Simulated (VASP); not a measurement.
# CsNdBr4 (P4/mmm) in VASP: notebook

The runs below take CsNdBr4 through relaxation of cell and atoms, single point, with PBE.

Everything below comes from runs of VASP 6.6.1. Logs are shortened: lines on timing, memory, paths and dates and some standing lists are left out, and cuts for length are marked.

## (1) The cell of the first run

The structure is tetragonal, space group P4/mmm (No. 123). Conventional cell: a = 4.262 Å, b = 4.262 Å, c = 10.475 Å, α = 90.00°, β = 90.00°, γ = 90.00°. Cs (site symmetry 4/mmm) has 10 Br at 3.70 to 3.72 Å and 4 Cs at 4.26 Å within 4.9 Å. Nd (site symmetry 4/mmm) has 10 Br at 3.09 to 3.38 Å and 4 Nd at 4.26 Å within 4.3 Å. Within 4.3 Å of Br (site symmetry 4mm) lie 1 Nd at 3.09 Å and 9 Br at 3.40 to 4.29 Å and 4 Cs at 3.70 Å. Within 4.0 Å of Br (site symmetry 4mm) lie 5 Br at 3.04 to 3.40 Å and 4 Nd at 3.38 Å and 1 Cs at 3.72 Å.

The cell was built from a structure type or drawn by symmetry, and may not be a known phase.

## (2) Relaxation of cell and atoms, PBE

INCAR reads:

```
SYSTEM = CsNdBr4
ALGO = Normal ; EDIFF = 1E-7
EDIFFG = -0.01 ; ENCUT = 600
GGA = PE ; GGA_COMPAT = .FALSE.
IBRION = 2 ; ISIF = 3
ISMEAR = 0 ; LASPH = .TRUE.
LCHARG = .FALSE. ; LMAXMIX = 6
LREAL = .FALSE. ; LWAVE = .FALSE.
NELM = 200 ; NELMIN = 4
NSW = 100 ; PREC = Accurate
SIGMA = 0.01
```

KPOINTS reads:

```
k-points
0
G
  8 8 4
  0 0 0
```

POSCAR reads:

```
CsNdBr4
1.0
    4.2618979272      0.0000000000      0.0000000000
    0.0000000000      4.2618979272      0.0000000000
    0.0000000000      0.0000000000     10.4751217544
Cs Nd Br
1 1 4
Direct
    0.5000000000      0.5000000000      0.5000000000
    0.0000000000      0.0000000000      0.0000000000
    0.0000000000      0.0000000000      0.7049141331
    0.5000000000      0.5000000000      0.1452616102
    0.5000000000      0.5000000000      0.8547383898
    0.0000000000      0.0000000000      0.2950858669
```

Potentials or basis: VASP PAW PBE potentials, release 64 (Cs_sv, Nd, Br).

Launch:

```sh
$ cat potpaw_PBE.64/Cs_sv/POTCAR potpaw_PBE.64/Nd/POTCAR potpaw_PBE.64/Br/POTCAR > POTCAR
$ mpirun -np 1 vasp_std > vasp.out
```

OUTCAR:

```text
SYSTEM = CsNdBr4
   EDIFF = 1E-7
   EDIFFG = -0.01
   ENCUT = 600
   GGA = PE
   IBRION = 2
   ISIF = 3
   ISMEAR = 0
   LASPH = .TRUE.
   LREAL = .FALSE.
   NELM = 200
   NELMIN = 4
   NSW = 100
   PREC = Accurate

 ion  position               nearest neighbor table
   1  0.500  0.500  0.500-
   2  0.000  0.000  0.000-   3 3.09   6 3.09
   3  0.000  0.000  0.705-   2 3.09
   4  0.500  0.500  0.145-
   5  0.500  0.500  0.855-
   6  0.000  0.000  0.295-   2 3.09

  LATTYP: Found a simple tetragonal cell.
 ALAT       =     4.2618979272
 C/A-ratio  =     2.4578537387

  Lattice vectors:

 A1 = (   4.2618979272,   0.0000000000,   0.0000000000)
 A2 = (   0.0000000000,   4.2618979272,   0.0000000000)
 A3 = (   0.0000000000,   0.0000000000,  10.4751217544)

Analysis of symmetry for initial positions (statically):
=====================================================================
 Subroutine PRICEL returns:
 Original cell was already a primitive cell.

 Routine SETGRP: Setting up the symmetry group for a
 simple tetragonal supercell.

 Subroutine GETGRP returns: Found 16 space group operations
 (whereof 16 operations were pure point group operations)
 out of a pool of 16 trial point group operations.

The static configuration has the point symmetry D_4h.

Analysis of symmetry for dynamics (positions and initial velocities):
=====================================================================
 Subroutine PRICEL returns:
 Original cell was already a primitive cell.

 Routine SETGRP: Setting up the symmetry group for a
 simple tetragonal supercell.

 Subroutine GETGRP returns: Found 16 space group operations
 (whereof 16 operations were pure point group operations)
 out of a pool of 16 trial point group operations.

The dynamic configuration has the point symmetry D_4h.

 Subroutine INISYM returns: Found 16 space group operations
 (whereof 16 operations are pure point group operations),
 and found     1 'primitive' translations

----------------------------------------------------------------------------------------

                                     Primitive cell

  volume of cell :     190.2677

  direct lattice vectors                    reciprocal lattice vectors
     4.261897927  0.000000000  0.000000000     0.234637248  0.000000000  0.000000000
     0.000000000  4.261897927  0.000000000     0.000000000  0.234637248  0.000000000
     0.000000000  0.000000000 10.475121754     0.000000000  0.000000000  0.095464284

  length of vectors
     4.261897927  4.261897927 10.475121754     0.234637248  0.234637248  0.095464284

  position of ions in fractional coordinates (direct lattice)
     0.500000000  0.500000000  0.500000000
     0.000000000  0.000000000  0.000000000
     0.000000000  0.000000000  0.704914133
     0.500000000  0.500000000  0.145261610
     0.500000000  0.500000000  0.854738390
     0.000000000  0.000000000  0.295085867

  ion indices of the primitive-cell ions
   primitive index   ion index
                 1           1
                 2           2
                 3           3
                 4           4
                 5           5
                 6           6

----------------------------------------------------------------------------------------

 KPOINTS: k-points

Automatic generation of k-mesh.
 Grid dimensions read from file:
 generate k-points for:    8    8    4

 Generating k-lattice:

  Cartesian coordinates                     Fractional coordinates (reciprocal lattice)
     0.029329656  0.000000000  0.000000000     0.125000000  0.000000000  0.000000000
     0.000000000  0.029329656  0.000000000     0.000000000  0.125000000  0.000000000
     0.000000000  0.000000000  0.023866071     0.000000000  0.000000000  0.250000000

  Length of vectors
     0.029329656  0.029329656  0.023866071

  Shift w.r.t. Gamma in fractional coordinates (k-lattice)
     0.000000000  0.000000000  0.000000000

 Subroutine IBZKPT returns following result:
 ===========================================

 Found     45 irreducible k-points:

 Following reciprocal coordinates:
            Coordinates               Weight
  0.000000  0.000000  0.000000      1.000000
  0.125000  0.000000  0.000000      4.000000
  0.250000  0.000000  0.000000      4.000000
  0.375000  0.000000  0.000000      4.000000
  0.500000  0.000000  0.000000      2.000000
  0.125000  0.125000  0.000000      4.000000
[... 16 lines left out ...]
  0.375000  0.125000  0.250000     16.000000
  0.500000  0.125000  0.250000      8.000000
 [... further k-points ...]
   k-points           NKPTS =     45   k-points in BZ     NKDIM =     45   number of bands    NBANDS=     30
   number of dos      NEDOS =    301   number of ions     NIONS =      6
   total plane-waves  NPLWV = 108864
   dimension x,y,z NGX =    36 NGY =   36 NGZ =   84
   dimension x,y,z NGXF=    72 NGYF=   72 NGZF=  168
   ions per type =               1   1   4
   NGX,Y,Z   is equivalent  to a cutoff of  14.04, 14.04, 13.33 a.u.
   NGXF,Y,Z  is equivalent  to a cutoff of  28.09, 28.09, 26.66 a.u.
 SYSTEM =  CsNdBr4
   PREC   = accura    normal or accurate (medium, high low for compatibility)
   ISTART =      0    job   : 0-new  1-cont  2-samecut
   ICHARG =      2    charge: 1-file 2-atom 10-const
   ISPIN  =      1    spin polarized calculation?
   LNONCOLLINEAR =      F non collinear calculations
   LSORBIT =      F    spin-orbit coupling
   LASPH  =      T    aspherical Exc in radial PAW
   ENCUT  =  600.0 eV  44.10 Ry    6.64 a.u.   8.51  8.51 20.92*2*pi/ulx,y,z
   NELM   =    200;   NELMIN=  4; NELMDL= -5     # of ELM steps
   EDIFF  = 0.1E-06   stopping-criterion for ELM
   LREAL  =      F    real-space projection
   EDIFFG = -.1E-01   stopping-criterion for IOM
   NSW    =    100    number of steps for IOM
   IBRION =      2    ionic relax: 0-MD 1-quasi-New 2-CG
   NFREE  =      1    steps in history (QN), initial steepest desc. (CG)
   ISIF   =      3    stress and relaxation
   ISYM   =      2    0-nonsym 1-usesym 2-fastsym
   POTIM  = 0.5000    time-step for ionic-motion
   TEBEG  =    0.0;   TEEND  =   0.0 temperature during run
   PSTRESS=    0.0 pullay stress
   NELECT =      51.0000    total number of electrons
   NUPDOWN=      -1.0000    fix difference up-down
   EMIN   =  10.00;   EMAX   =-10.00  energy-range for DOS
   EFERMI =   0.00;   METHOD = LEGACY
   ISMEAR =     0;   SIGMA  =   0.01  broadening in eV -4-tet -1-fermi 0-gaus
   EFERMI_NEDOS =   21; number of points for ismear=-14 and -15
   IALGO  =     38    algorithm
   IMIX   =      4    mixing-type and parameters
     AMIX     =   0.40;   BMIX     =  1.00
     AMIX_MAG =   1.60;   BMIX_MAG =  1.00
  volume/ion in A,a.u.               =      31.71       214.00
  Fermi-wavevector in a.u.,A,eV,Ry     =   1.055544  1.994690 15.159257  1.114174
  Thomas-Fermi vector in A             =   2.190747
   LORBIT       =      0    0 simple, 1 ext, 2 COOP (PROOUT), +10 PAW based schemes
   GGA     = PE    functional components
   LHFCALC =     F    Hartree Fock is set to
   AEXX    =    0.0000 exact exchange contribution
   IVDW    =     0    specifies the selected vdW correction
   LEPSILON=     F    determine dielectric tensor
   LRPA    =     F    only Hartree local field effects (RPA)
 conjugate gradient relaxation of ions
 non-spin polarized calculation
 Gauss-broadening in eV      SIGMA  =   0.01
  energy-cutoff  :      600.00
  volume of cell :      190.27
 maximum number of plane-waves:      6390
 NGX is ok and might be reduce to    36
   NGX = 17   NGY = 17   NGZ = 41

--------------------------------------- Ionic step        1  -------------------------------------------

 number of electron      51.0000000 magnetization

 Free energy of the ion-electron system (eV)
  ---------------------------------------------------
  ext. energy  EPLUGINS =         0.00000000
  ---------------------------------------------------
  free energy    TOTEN  =       -20.84485155 eV

  energy without entropy =      -20.84307955  energy(sigma->0) =      -20.84396555

------------------------ aborting loop because EDIFF is reached ----------------------------------------

  FORCE on cell =-STRESS in cart. coord.  units (eV):
  Direction    XX          YY          ZZ          XY          YZ          ZX
  --------------------------------------------------------------------------------------
  -------------------------------------------------------------------------------------
  Total       -0.0412765     -0.0412765     -0.6268132      0.0000000      0.0000000      0.0000000
  in kB       -0.3475746     -0.3475746     -5.2781718      0.0000000      0.0000000      0.0000000
  external PRESSURE =      -1.9911070 kB  Pullay stress =       0.0000000 kB
[... 101 lines left out ...]
  FREE ENERGIE OF THE ION-ELECTRON SYSTEM (eV)
  ---------------------------------------------------
  free  energy   TOTEN  =       -20.8472847989 eV

  energy  without entropy=      -20.8455024142  energy(sigma->0) =      -20.84639361

[... ionic steps 4 to 9 ...]

--------------------------------------- Ionic step       10  -------------------------------------------

 number of electron      51.0000000 magnetization

------------------------ aborting loop because EDIFF is reached ----------------------------------------

  FORCE on cell =-STRESS in cart. coord.  units (eV):
  Direction    XX          YY          ZZ          XY          YZ          ZX
  --------------------------------------------------------------------------------------
  -------------------------------------------------------------------------------------
  Total       -0.0146660     -0.0146660     -0.0135868      0.0000000      0.0000000      0.0000000
  in kB       -0.1237784     -0.1237784     -0.1146704      0.0000000      0.0000000      0.0000000
  external PRESSURE =      -0.1207424 kB  Pullay stress =       0.0000000 kB
[... 65 lines left out ...]
  energy  without entropy=      -20.8457305803  energy(sigma->0) =      -20.84661405

--------------------------------------- Ionic step       12  -------------------------------------------

 number of electron      51.0000000 magnetization

 Free energy of the ion-electron system (eV)
  ---------------------------------------------------
  ext. energy  EPLUGINS =         0.00000000
  ---------------------------------------------------
  free energy    TOTEN  =       -20.84752348 eV

  energy without entropy =      -20.84575643  energy(sigma->0) =      -20.84663996

 E-fermi :   2.1743     XC(G=0):  -8.8668

 val. band max:        2.1743030834   @ k =   0.3750   0.2500   0.2500
 cond. band min:       2.1745144594   @ k =   0.5000   0.2500   0.5000
 fundamental gap:      0.0002113760
 Fermi energy:         2.1743371922

 k-point     1 :       0.0000    0.0000    0.0000
  band No.  band energies     occupation
      1     -35.1837      2.00000
      2     -18.5183      2.00000
      3     -16.4359      2.00000
      4     -16.4057      2.00000
      5     -16.4057      2.00000
      6     -12.9190      2.00000
[... 781 lines left out ...]
     29       2.2959      0.00000
     30       2.4468      0.00000

 [... further k-points ...]

------------------------ aborting loop because EDIFF is reached ----------------------------------------

  FORCE on cell =-STRESS in cart. coord.  units (eV):
  Direction    XX          YY          ZZ          XY          YZ          ZX
  --------------------------------------------------------------------------------------
  -------------------------------------------------------------------------------------
  Total        0.0151313      0.0151313      0.0224356      0.0000000      0.0000000      0.0000000
  in kB        0.1277333      0.1277333      0.1893943      0.0000000      0.0000000      0.0000000
  external PRESSURE =       0.1482870 kB  Pullay stress =       0.0000000 kB
[... 21 lines left out ...]
  FREE ENERGIE OF THE ION-ELECTRON SYSTEM (eV)
  ---------------------------------------------------
  free  energy   TOTEN  =       -20.8475234816 eV

  energy  without entropy=      -20.8457564309  energy(sigma->0) =      -20.84663996

 reached required accuracy - stopping structural energy minimisation
```

Run time: 37 min. Hardware: 1 thread of Intel Xeon 6975P-C (Granite Rapids), shared host; peak memory 0.6 GiB.

What came out:

- Free energy: -20.8475 eV
- Relaxed volume: 31.63 Å³/atom
- Relaxed cell: a = 4.266 Å, b = 4.266 Å, c = 10.430 Å, α = 90.00°, β = 90.00°, γ = 90.00°
- Space group after relaxing (to 0.1 Å): P4/mmm (No. 123)
- Energy gained by relaxing: 0.4 meV/atom
- Ionic steps: 12
- Pressure after relaxing: 0.0 GPa
- Largest force after relaxing: 0.003 eV/Å
- Band gap on the k mesh: zero (an odd number of electrons rules out a gap without spin polarisation)

Forces in eV/Å, atoms in the order of the input:
```
Cs   0.000  0.000  0.000
Nd   0.000  0.000  0.000
Br   0.000  0.000  0.003
Br   0.000  0.000 -0.003
Br   0.000  0.000  0.003
Br   0.000  0.000 -0.003
```

Step by step:
```
step  energy change (eV)  largest force (eV/Å)  pressure (GPa)  volume (Å³)
   1              0.0000                0.1391           -0.20       190.27
   2             -0.0024                0.0158            0.08       189.18
   3             -0.0024                0.0176            0.04       189.27
   4             -0.0024                0.0169            0.03       189.25
   5             -0.0024                0.0164            0.06       189.22
   6             -0.0025                0.0169            0.04       189.45
   7             -0.0026                0.0178           -0.03       189.84
   8             -0.0026                0.0180            0.02       189.69
   9             -0.0026                0.0180            0.00       189.75
  10             -0.0026                0.0137           -0.01       189.83
  11             -0.0026                0.0105           -0.02       189.90
  12             -0.0027                0.0030            0.01       189.79
```

Final structure:
```xyz
6
Lattice="4.2659 0.0000 0.0000 0.0000 4.2659 0.0000 0.0000 0.0000 10.4296" Properties=species:S:1:pos:R:3 pbc="T T T"
Cs    2.1329    2.1329    5.2148
Nd    0.0000    0.0000    0.0000
Br    0.0000    0.0000    7.3596
Br    2.1329    2.1329    1.5076
Br    2.1329    2.1329    8.9220
Br    0.0000    0.0000    3.0701
```

Caveat: spin-orbit coupling is left out, which moves the levels of the heavy elements; an odd number of electrons without spin polarisation forces a metal; a magnetic or distorted state may lie lower; the run has no spin polarisation; semilocal functionals describe open f shells poorly, which spoils levels, moments and volumes. Spin polarisation is off, so any magnetic state and its effect on volume and gap are missing.

[end of part 1 of 2]
